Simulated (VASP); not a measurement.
# C in VASP: further runs, part 2 of 2

VASP 6.6.1. The steps go on from the part before.

## Step 6: Single point, PBE+D3(BJ)

This run uses another cell than the first one.

Input file INCAR:

```
PREC = Accurate
ENCUT = 520
EDIFF = 1E-6
ISMEAR = 0
SIGMA = 0.1
LREAL = False
LASPH = True
NELM = 120
ALGO = Normal
ISIF = 2
LWAVE = False
LCHARG = True
LDIPOL = True
IDIPOL = 3
DIPOL = 0.5 0.5 0.500
GGA = PE
IVDW = 12
LELF = True
LVHAR = True
LVACPOTAV = True
NBANDS = 11
GGA_COMPAT = False
NELMDL = -8
```

Input file KPOINTS:

```
Automatic mesh
0
Gamma
  21 21 1
```

Input file POSCAR:

```
C
1.0
    2.3460000000      0.0000000000      0.0000000000
   -1.1730000000      2.0316955973      0.0000000000
    0.0000000000      0.0000000000     28.0000000000
C
2
Direct
    0.3333333333      0.6666666667      0.5127500000
    0.6666666667      0.3333333333      0.4872500000
```

Potentials or basis: VASP PAW PBE potentials, release 64 (C).

Run with:

```bash
$ cat potpaw_PBE.64/C/POTCAR > POTCAR
$ mpirun -np 1 vasp_std > vasp.out
```

OUTCAR:

```text
PREC = Accurate
   ENCUT = 520
   EDIFF = 1E-6
   ISMEAR = 0
   LREAL = False
   LASPH = True
   NELM = 120
   ISIF = 2
   GGA = PE
   IVDW = 12
   NELMDL = -8
 IVDW          = 12

 ion  position               nearest neighbor table
   1  0.333  0.667  0.513-   2 1.53   2 1.53   2 1.53
   2  0.667  0.333  0.487-   1 1.53   1 1.53   1 1.53

  LATTYP: Found a hexagonal cell.
 ALAT       =     2.3460000000
 C/A-ratio  =    11.9352088662

  Lattice vectors:

 A1 = (   2.3460000000,   0.0000000000,   0.0000000000)
 A2 = (  -1.1730000000,   2.0316955973,   0.0000000000)
 A3 = (   0.0000000000,   0.0000000000,  28.0000000000)

Analysis of symmetry for initial positions (statically):
=====================================================================
 Subroutine PRICEL returns:
 Original cell was already a primitive cell.

 Routine SETGRP: Setting up the symmetry group for a
 hexagonal supercell.

 Subroutine GETGRP returns: Found 12 space group operations
 (whereof 12 operations were pure point group operations)
 out of a pool of 24 trial point group operations.

The static configuration has the point symmetry D_3d.

Analysis of symmetry for dynamics (positions and initial velocities):
=====================================================================
 Subroutine PRICEL returns:
 Original cell was already a primitive cell.

 Routine SETGRP: Setting up the symmetry group for a
 hexagonal supercell.

 Subroutine GETGRP returns: Found 12 space group operations
 (whereof 12 operations were pure point group operations)
 out of a pool of 24 trial point group operations.

The dynamic configuration has the point symmetry D_3d.

 Subroutine INISYM returns: Found 12 space group operations
 (whereof 12 operations are pure point group operations),
 and found     1 'primitive' translations

----------------------------------------------------------------------------------------

                                     Primitive cell

  volume of cell :     133.4580

  direct lattice vectors                    reciprocal lattice vectors
     2.346000000  0.000000000  0.000000000     0.426257460  0.246099859  0.000000000
    -1.173000000  2.031695597  0.000000000     0.000000000  0.492199718  0.000000000
[... 126 lines left out ...]
 number of electron       8.0000001 magnetization

 dipolmoment           0.000000      0.000000     -0.000000 electrons x Angstroem

 Free energy of the ion-electron system (eV)
  ---------------------------------------------------
  ext. energy  EPLUGINS =         0.00000000
  ---------------------------------------------------
  free energy    TOTEN  =       -13.85448639 eV

  energy without entropy =      -13.84620859  energy(sigma->0) =      -13.85034749

 E-fermi :  -3.4480     XC(G=0):  -1.7872

 val. band max:       -3.4721447143   @ k =   0.3333   0.2857   0.0000
 cond. band min:      -3.4439932812   @ k =   0.1429  -0.0000   0.0000
 fundamental gap:      0.0281514331
 Fermi energy:        -3.4479524982

 k-point     1 :       0.0000    0.0000    0.0000
  band No.  band energies     occupation
      1     -22.7105      2.00000
      2     -11.3694      2.00000
      3      -3.5981      1.96634
      4      -2.3901      0.00000
      5      -2.3901      0.00000
      6       0.8096      0.00000
      7       1.1117      0.00000
      8       1.4077      0.00000
      9       1.6041      0.00000
     10       2.3108      0.00000
     11       2.6168      0.00000
[... 309 lines left out ...]
 k-point    24 :       0.1905    0.0952    0.0000
  band No.  band energies     occupation
      1     -20.9531      2.00000
      2      -9.6784      2.00000
      3      -7.6116      2.00000
      4      -5.4429      2.00000
      5      -2.4025      0.00000
      6       3.0872      0.00000
      7       3.2422      0.00000
      8       3.6131      0.00000
      9       3.9067      0.00000
     10       4.3739      0.00000
     11       4.9062      0.00000

 [... further k-points ...]

------------------------ aborting loop because EDIFF is reached ----------------------------------------

 Edisp (eV)   -0.16812

 E8    (eV) :    -0.0525

  FORCE on cell =-STRESS in cart. coord.  units (eV):
  Direction    XX          YY          ZZ          XY          YZ          ZX
  --------------------------------------------------------------------------------------
  -------------------------------------------------------------------------------------
  Total       5.52924     5.52924    -7.06850     0.00000    -0.00000     0.00000
  in kB      66.37915    66.37915   -84.85809     0.00000    -0.00000     0.00000
  external pressure =       15.97 kB  Pullay stress =        0.00 kB

 VOLUME and BASIS-vectors are now :
 -----------------------------------------------------------------------------
  energy-cutoff  :      520.00
  volume of cell :      133.46
      direct lattice vectors                 reciprocal lattice vectors
     2.346000000  0.000000000  0.000000000     0.426257460  0.246099859  0.000000000
    -1.173000000  2.031695597  0.000000000     0.000000000  0.492199718  0.000000000
     0.000000000  0.000000000 28.000000000     0.000000000  0.000000000  0.035714286

 POSITION                                       TOTAL-FORCE (eV/Angst)
 -----------------------------------------------------------------------------------
     -0.00000      1.35446     14.35700        -0.000000      0.000000     -9.882183
      1.17300      0.67723     13.64300         0.000000     -0.000000      9.882183
 -----------------------------------------------------------------------------------
    total drift:                               -0.000000      0.000000     -0.000000

  FREE ENERGIE OF THE ION-ELECTRON SYSTEM (eV)
  ---------------------------------------------------
  free  energy   TOTEN  =       -14.0226086353 eV

  energy  without entropy=      -14.0143308356  energy(sigma->0) =      -14.01846974

 vacuum level on the upper side and lower side of the slab         1.208         1.208
```

Run time: 2.2 min. Hardware: 1 thread of Intel Xeon (Emerald Rapids), shared host; peak memory 0.27 GiB.

What came out:

| Quantity | Value |
| --- | --- |
| Free energy | -14.0226 eV |
| Largest force | 9.882 eV/Å |
| Band gap on the k mesh | zero (bands 4 and 5 overlap by 1.55 eV) |
| Dispersion energy per atom | -0.084 eV |

Forces in eV/Å, atoms in the order of the input:
```
C    0.000  0.000 -9.882
C    0.000  0.000  9.882
```

## Step 7: Overview

```tsv
cell	gap on the mesh (eV)	largest force (eV/Å)
a = 2.409, b = 2.409, c = 28.000 Å, angles 90.0, 90.0, 120.0°, 2 atoms, atomic positions A	none	9.88
a = 2.473, b = 2.473, c = 28.000 Å, angles 90.0, 90.0, 120.0°, 2 atoms, atomic positions B	none	7.64
a = 2.283, b = 2.283, c = 28.000 Å, angles 90.0, 90.0, 120.0°, 2 atoms, atomic positions C	none	7.50
a = 2.283, b = 2.283, c = 28.000 Å, angles 90.0, 90.0, 120.0°, 2 atoms, atomic positions B	none	5.51
a = 2.346, b = 2.346, c = 28.000 Å, angles 90.0, 90.0, 120.0°, 2 atoms, atomic positions D	none	9.88
```

Alike in all rows: task single point; level PBE+D3(BJ); potentials or basis VASP PAW PBE potentials, release 64 (C); no spin polarisation; k mesh 21 × 21 × 1; cutoff (eV) 520; smearing gaussian 0.1 eV.

Total energies depend on the potentials used, so only differences within one code and one set of settings carry meaning.

The gap in the log of VASP goes by the Fermi energy; the results here count the filled bands.